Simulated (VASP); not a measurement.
# Ti (Cmcm) in VASP: further runs, part 2 of 2

VASP 6.6.1.

### 3 Single point, r2SCAN (normal strain along x -0.1100, normal strain along z +0.0700)

POSCAR

```
Ti
1.0
    2.6122282847      0.0000000000      0.0000000000
   -1.3061141424      2.5418607360      0.0000000000
    0.0000000000      0.0000000000      4.9631078732
Ti
2
Direct
    0.3333333333      0.6666666667      0.2500000000
    0.6666666667      0.3333333333      0.7500000000
```

INCAR.step1

```
PREC = Accurate ; ENCUT = 520
ISMEAR = 1 ; SIGMA = 0.05
LREAL = False ; LASPH = True
NELM = 100 ; NBANDS = 19
GGA = PE ; ALGO = Normal
EDIFF = 1E-4 ; LWAVE = True
LCHARG = False
```

INCAR.step2

```
PREC = Accurate ; ENCUT = 520
EDIFF = 1E-6 ; ISMEAR = 1
SIGMA = 0.05 ; LREAL = False
LASPH = True ; NELM = 100
ALGO = Normal ; ISIF = 2
LWAVE = False ; LCHARG = True
METAGGA = R2SCAN ; LMIXTAU = True
LELF = True ; LVHAR = True
NBANDS = 19 ; ISTART = 1
```

KPOINTS

```
regular mesh
0
Gamma
  18 18 10
```

Potentials or basis: VASP PAW PBE potentials, release 64 (Ti_sv).

The run is started by

```bash
$ cat potpaw_PBE.64/Ti_sv/POTCAR > POTCAR
$ cp INCAR.step1 INCAR
$ mpirun -np 1 vasp_std > vasp.out
$ cp INCAR.step2 INCAR
$ mpirun -np 1 vasp_std > vasp.out
```

OUTCAR:

```text
PREC = Accurate
   ENCUT = 520
   EDIFF = 1E-6
   ISMEAR = 1
   LREAL = False
   LASPH = True
   NELM = 100
   ISIF = 2
   METAGGA = R2SCAN
   ISTART = 1

 ion  position               nearest neighbor table
   1  0.333  0.667  0.250-
   2  0.667  0.333  0.750-

  LATTYP: Found a base centered orthorhombic cell.
 ALAT       =     2.6122282847
 B/A-ratio  =     1.9461245029
 C/A-ratio  =     1.8999518160

  Lattice vectors:

[... 189 lines left out ...]
      1     -50.1030      2.00000
      2     -49.9935      2.00000
      3     -25.6039      2.00000
      4     -24.9387      2.00000
      5     -24.9073      2.00000
      6     -24.8456      2.00000
[... 505 lines left out ...]
      6     -24.9763      2.00000
[... 11 lines left out ...]
     18      11.5862      0.00000
     19      12.7149      0.00000

 [... further k-points ...]
[... 5 lines left out ...]
  --------------------------------------------------------------------------------------
  -------------------------------------------------------------------------------------
  Total        3.9883240      0.6049666     -0.6257055     -0.0000000      0.0000000      0.0000000
  in kB      193.9029518     29.4120559    -30.4203306     -0.0000000      0.0000000      0.0000000
  external PRESSURE =      64.2982257 kB  Pullay stress =       0.0000000 kB

 VOLUME and BASIS-vectors are now :
 -----------------------------------------------------------------------------
  energy-cutoff  :      520.00
  volume of cell :       32.95
      direct lattice vectors                 reciprocal lattice vectors
     2.612228285  0.000000000  0.000000000     0.382814935  0.196706292  0.000000000
    -1.306114142  2.541860736  0.000000000     0.000000000  0.393412584  0.000000000
     0.000000000  0.000000000  4.963107873     0.000000000  0.000000000  0.201486654

 POSITION                                       TOTAL-FORCE (eV/Angst)
 -----------------------------------------------------------------------------------
     -0.00000      1.69457      1.24078        -0.000000      0.232081     -0.000000
      1.30611      0.84729      3.72233         0.000000     -0.232081      0.000000
 -----------------------------------------------------------------------------------
    total drift:                               -0.000000      0.000000     -0.000000

  FREE ENERGIE OF THE ION-ELECTRON SYSTEM (eV)
  ---------------------------------------------------
  free  energy   TOTEN  =       -25.6083967024 eV

  energy  without entropy=      -25.6083923137  energy(sigma->0) =      -25.60839524
```

Run time: 43 min. Hardware: 1 thread of AMD EPYC 7R43 (Zen 3), shared host; peak memory 0.34 GiB.

Results:

- Free energy: -25.6084 eV
- Pressure: 6.4 GPa
- Largest force: 0.232 eV/Å
- Band gap on the k mesh: zero (bands 12 and 13 overlap by 0.72 eV)

Forces in eV/Å, atoms in the order of the input:
```
Ti   0.000  0.232  0.000
Ti   0.000 -0.232  0.000
```

Stress tensor (GPa, compression positive):
```
19.39  0.00  0.00
 0.00  2.94  0.00
 0.00  0.00 -3.04
```

Levels at points of the mesh, in eV from the Fermi level:
```
           k point  band 9  band 10  band 11  band 12  band 13  band 14  band 15  band 16
(0.00, 0.00, 0.00)   -6.64    -3.00    -0.37     0.20     0.28     0.73     2.01     2.30
(0.50, 0.00, 0.00)   -2.39    -2.38    -2.14     0.19     0.21     1.26     1.28     3.82
(0.00, 0.50, 0.00)   -2.48    -2.23    -2.20    -0.77     0.17     0.41     2.09     4.18
(0.00, 0.00, 0.50)   -4.91    -4.91    -0.44    -0.44     0.37     0.37     2.00     2.00
(0.50, 0.00, 0.50)   -2.73    -2.73    -1.11    -1.11     2.04     2.04     2.27     2.27
(0.00, 0.50, 0.50)   -2.80    -2.80    -1.23    -1.23     1.01     1.01     3.01     3.01
```

Caveat: the cell differs from its parent crystal (normal strain along x -0.1100, normal strain along z +0.0700); the stress differs along the axes, from -3 to 19 GPa; the PAW data sets were made with another functional, which shifts forces and pressure a little.

### 4 Single point, r2SCAN (normal strain along x -0.1100, normal strain along z +0.0350)

POSCAR, as its differences from that of step 3:

```diff
@@ -4,3 +4,3 @@
    -1.3061141424      2.5418607360      0.0000000000
-    0.0000000000      0.0000000000      4.9631078732
+    0.0000000000      0.0000000000      4.8007632232
 Ti
```

INCAR.step1

```
ALGO     = Normal         # electronic algorithm
EDIFF    = 1E-4           # SCF threshold, eV
ENCUT    = 520            # plane-wave cutoff, eV
GGA      = PE             # functional
ISMEAR   = 1              # smearing method
LASPH    = True           # aspherical terms in the spheres
LCHARG   = False          # write CHGCAR
LREAL    = False          # projectors in reciprocal space
LWAVE    = True           # write WAVECAR
NBANDS   = 19             # bands
NELM     = 60             # most SCF steps
PREC     = Accurate       # precision mode
SIGMA    = 0.05           # smearing width, eV
```

INCAR.step2

```
ALGO     = Normal         # electronic algorithm
EDIFF    = 1E-6           # SCF threshold, eV
ENCUT    = 520            # plane-wave cutoff, eV
ISIF     = 2              # what is computed and relaxed
ISMEAR   = 1              # smearing method
ISTART   = 1            
LASPH    = True           # aspherical terms in the spheres
LCHARG   = False          # write CHGCAR
LMIXTAU  = True         
LREAL    = False          # projectors in reciprocal space
LWAVE    = False          # write WAVECAR
METAGGA  = R2SCAN         # meta-GGA
NBANDS   = 19             # bands
NELM     = 60             # most SCF steps
PREC     = Accurate       # precision mode
SIGMA    = 0.05           # smearing width, eV
```

KPOINTS

```
k-points
0
Gamma
  18 18 10
```

The run is started by

```bash
$ cat potpaw_PBE.64/Ti_sv/POTCAR > POTCAR
$ cp INCAR.step1 INCAR
$ mpirun -np 1 vasp_std > vasp.out
$ cp INCAR.step2 INCAR
$ mpirun -np 1 vasp_std > vasp.out
```

Run time: 8.4 min. Hardware: 1 thread of Intel Xeon 6975P-C (Granite Rapids), shared host; peak memory 0.36 GiB.

The run converged. Its results:

```
Free energy            : -25.6066 eV
Pressure               : 11.4 GPa
Largest force          : 0.243 eV/Å
Band gap on the k mesh : zero (bands 12 and 13 overlap by 0.88 eV)
```

Forces in eV/Å, atoms in the order of the input:
```
Ti   0.000  0.243  0.000
Ti   0.000 -0.243  0.000
```

Stress tensor (GPa, compression positive):
```
24.70  0.00  0.00
 0.00  5.80  0.00
 0.00  0.00  3.82
```

Levels at points of the mesh, in eV from the Fermi level:
| k point | band 8 | band 9 | band 10 | band 11 | band 12 | band 13 | band 14 | band 15 | band 16 | band 17 |
| --- | --- | --- | --- | --- | --- | --- | --- | --- | --- | --- |
| (0.00, 0.00, 0.00) | -33.50 | -6.70 | -3.02 | 0.01 | 0.26 | 0.41 | 0.81 | 2.02 | 2.32 | 2.36 |
| (0.50, 0.00, 0.00) | -33.81 | -2.48 | -2.44 | -2.23 | 0.12 | 0.26 | 1.16 | 1.43 | 4.04 | 4.30 |
| (0.00, 0.50, 0.00) | -33.58 | -2.54 | -2.32 | -2.26 | -0.86 | 0.32 | 0.55 | 1.93 | 4.27 | 4.36 |
| (0.00, 0.00, 0.50) | -33.54 | -4.85 | -4.85 | -0.31 | -0.31 | 0.34 | 0.34 | 1.96 | 1.96 | 3.27 |
| (0.50, 0.00, 0.50) | -33.87 | -2.83 | -2.83 | -1.09 | -1.09 | 2.08 | 2.08 | 2.24 | 2.24 | 4.21 |
| (0.00, 0.50, 0.50) | -33.65 | -2.90 | -2.90 | -1.20 | -1.20 | 1.07 | 1.07 | 2.99 | 2.99 | 4.30 |

Caveat: the cell differs from its parent crystal (normal strain along x -0.1100, normal strain along z +0.0350); the stress differs along the axes, from 4 to 25 GPa; the PAW data sets were made with another functional, which shifts forces and pressure a little.

### 5 Summary

| cell | gap on the mesh (eV) | pressure (GPa) | largest force (eV/Å) |
| --- | --- | --- | --- |
| a = 3.258, b = 3.019, c = 4.476 Å, angles 90.0, 90.0, 122.7°, 2 atoms | none | -6.5 | 0.46 |
| a = 2.612, b = 2.858, c = 4.963 Å, angles 90.0, 90.0, 117.2°, 2 atoms | none | 6.4 | 0.23 |
| a = 2.612, b = 2.858, c = 4.801 Å, angles 90.0, 90.0, 117.2°, 2 atoms | none | 11.4 | 0.24 |

Alike in all rows: task single point; level r2SCAN; potentials or basis VASP PAW PBE potentials, release 64 (Ti_sv); no spin polarisation; k mesh 18 × 18 × 10; cutoff (eV) 520; smearing methfessel-paxton 0.05 eV.

Caveats: the PAW data sets were made with another functional, which shifts forces and pressure a little; the stress differs along the axes, from -12 to -2 GPa (at least some runs); the stress differs along the axes, from -3 to 19 GPa (at least some runs); the stress differs along the axes, from 4 to 25 GPa (at least some runs).

Total energies depend on the potentials used, so only differences within one code and one set of settings carry meaning.
